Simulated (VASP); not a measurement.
A run of VASP 6.6.1 is set up as follows.

INCAR

```
ALGO     = Normal         # electronic algorithm
EDIFF    = 1E-6           # SCF threshold, eV
ENCUT    = 600            # plane-wave cutoff, eV
GGA      = PE             # functional
GGA_COMPAT= F            
ISIF     = 2              # what is computed and relaxed
ISMEAR   = -1             # smearing method
LASPH    = T              # aspherical terms in the spheres
LCHARG   = F              # write CHGCAR
LREAL    = F              # projectors in reciprocal space
LWAVE    = F              # write WAVECAR
NBANDS   = 35             # bands
NELM     = 120            # most SCF steps
PREC     = Accurate       # precision mode
SIGMA    = 0.02           # smearing width, eV
```

KPOINTS

```
k-points
0
Gamma
  3 3 5
```

The input POSCAR:

```
SnO2
1.0
    4.8275532256      0.0000000000      0.0000000000
    0.0000000000      4.8275532256      0.0000000000
    0.0000000000      0.0000000000      3.2368628864
Sn O
2 4
Direct
    0.0000000000      0.0000000000      0.0000000000
    0.5000000000      0.5000000000      0.5000000000
    0.3065865594      0.3065865594      0.0000000000
    0.1934134406      0.8065865594      0.5000000000
    0.6934134406      0.6934134406      0.0000000000
    0.8065865594      0.1934134406      0.5000000000
```

Potentials or basis: VASP PAW PBE potentials, release 64 (Sn_d, O).

The run is started by

```sh
$ cat potpaw_PBE.64/Sn_d/POTCAR potpaw_PBE.64/O/POTCAR > POTCAR
$ mpirun -np 1 vasp_std > vasp.out
```

(1) What does it give for the pressure?

(2) Estimate the band gap on the k mesh.

(3) Predict the largest force.

Answers

(1) 0.4 GPa.

(2) 0.67 eV.

(3) 0.017 eV/Å.

Caveat: the k points lie up to 0.43 Å⁻¹ apart; semilocal functionals underestimate gaps, and a narrow one can read as zero; spin-orbit coupling is left out, which moves the levels of the heavy elements.

Cost: the PBE single point behind this (6 atoms in its input) needed 24 s (wall time) on one MPI rank of Intel Xeon 8481C. The host was shared with other jobs.
